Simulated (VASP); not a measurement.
**HoNbSe3: single point with PBE**

Crystal: HoNbSe3.

```xyz
5
Lattice="4.1692 0.0000 0.0000 0.0000 4.1692 0.0000 0.0000 0.0000 9.7425" Properties=species:S:1:pos:R:3 pbc="T T T"
Ho    0.0000    0.0000    0.0000
Nb    2.0846    2.0846    0.0000
Se    2.0846    2.0846    7.3566
Se    2.0846    2.0846    2.3859
Se    2.0846    2.0846    4.8713
```

The cell was generated, and may not be a known phase.

```yaml
Program: VASP 6.6.1
Task: single point
Functional: PBE
Potentials_or_basis: VASP PAW PBE potentials, release 64 (Ho_3, Nb_sv, Se), 4f in core
Cutoff: 500 eV
k_mesh: 4 × 4 × 2
Occupations: gaussian, width 0.1 eV
Spin: no spin polarisation
Dipole_correction: no
Further_INCAR_settings: ALGO = Normal; EDIFF = 1e-06; NBANDS = 28
```

* Pressure: 0.1 GPa
* Largest force: 0.048 eV/Å
* Band gap on the k mesh: zero (bands 20 and 21 overlap by 0.95 eV)

Forces on the atoms (eV/Å):
```
Ho   0.000  0.000  0.000
Nb   0.000  0.000  0.000
Se   0.000  0.000  0.048
Se   0.000  0.000 -0.048
Se   0.000  0.000  0.000
```

Stress tensor (GPa, compression positive):
```
0.05 0.00 0.00
0.00 0.05 0.00
0.00 0.00 0.15
```

Levels at points of the mesh, in eV from the Fermi level:
| k point | band 16 | band 17 | band 18 | band 19 | band 20 | band 21 | band 22 | band 23 | band 24 | band 25 |
| --- | --- | --- | --- | --- | --- | --- | --- | --- | --- | --- |
| (0.00, 0.00, 0.00) | -2.44 | -2.04 | -2.04 | -1.49 | 0.17 | 0.17 | 1.41 | 1.41 | 1.72 | 2.62 |
| (0.50, 0.00, 0.00) | -1.92 | -1.67 | -1.03 | 0.18 | 0.36 | 0.48 | 0.95 | 1.34 | 1.40 | 1.76 |
| (0.50, 0.50, 0.00) | -3.07 | -1.48 | -1.10 | -0.97 | -0.97 | 0.61 | 0.61 | 1.39 | 1.79 | 3.22 |
| (0.00, 0.00, 0.50) | -1.51 | -1.51 | -1.49 | -1.49 | -0.59 | -0.59 | 1.14 | 1.78 | 2.00 | 2.00 |
| (0.50, 0.00, 0.50) | -1.48 | -1.44 | -1.03 | -0.35 | -0.08 | 0.48 | 0.97 | 1.58 | 1.82 | 1.95 |
| (0.50, 0.50, 0.50) | -1.63 | -1.63 | -1.48 | -1.10 | -1.09 | 1.34 | 1.34 | 1.38 | 1.39 | 1.82 |

It took 83 s on 1 thread of Intel(R) Xeon(R) Platinum 8488C (Sapphire Rapids) (shared host), peak memory 0.26 GiB.

Caveat: the k points lie up to 0.38 Å⁻¹ apart, too coarse for converged energies and pressures of a metal; spin-orbit coupling is left out, which moves the levels of the heavy elements; the 4f electrons are frozen in the core, so they carry no moment and show no levels; the run has no spin polarisation. With open d or f shells a metallic result of PBE can be an artefact of self-interaction; +U or a hybrid may open a gap.
